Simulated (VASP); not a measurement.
Wanted: the native input for a VASP 6.6.1 run.

| Item | Value |
| --- | --- |
| Task | single point |
| Functional | PBE |
| Potentials or basis | VASP PAW PBE potentials, release 64 (Ru_pv, Pt) |
| Cutoff | 500 eV |
| k mesh | 6 × 6 × 4 |
| Occupations | gaussian, width 0.1 eV |
| Spin | no spin polarisation |
| Dipole correction | no |
| Further INCAR settings | ALGO = Normal; EDIFF = 1e-06; NBANDS = 26 |

The structure of Ru2Pt lies in POSCAR:

```
Ru2Pt
1.0
    2.7260861565      0.0000000000      0.0000000000
   -1.3630430782      2.3608598644      0.0000000000
    0.0000000000      0.0000000000      6.7482388952
Ru Pt
2 1
Direct
    0.6666666667      0.3333333333      0.6507866129
    0.3333333333      0.6666666667      0.3492133871
    0.0000000000      0.0000000000      0.0000000000
```

The input as run:

INCAR

```
  PREC = Accurate
  ENCUT = 500
  EDIFF = 1E-6
  ISMEAR = 0
  SIGMA = 0.1
  LREAL = False
  LASPH = True
  NELM = 120
  ALGO = Normal
  ISIF = 2
  LWAVE = False
  LCHARG = False
  GGA = PE
  NBANDS = 26
  GGA_COMPAT = False
```

KPOINTS

```
regular mesh
0
Gamma
  6 6 4
```

Potentials or basis: VASP PAW PBE potentials, release 64 (Ru_pv, Pt).

Run with:

```sh
$ cat potpaw_PBE.64/Ru_pv/POTCAR potpaw_PBE.64/Pt/POTCAR > POTCAR
$ mpirun -np 1 vasp_std > vasp.out
```

It gave:

```
Pressure               : 0.1 GPa
Largest force          : 0.052 eV/Å
Band gap on the k mesh : zero (bands 19 and 20 overlap by 2.76 eV)
```

Caveat: the k points lie up to 0.44 Å⁻¹ apart, too coarse for converged energies and pressures of a metal; spin-orbit coupling is left out, which moves the levels of the heavy elements.

It took 21 s on 1 thread of Intel Xeon 8481C, with other jobs on the host, peak memory 0.17 GiB.
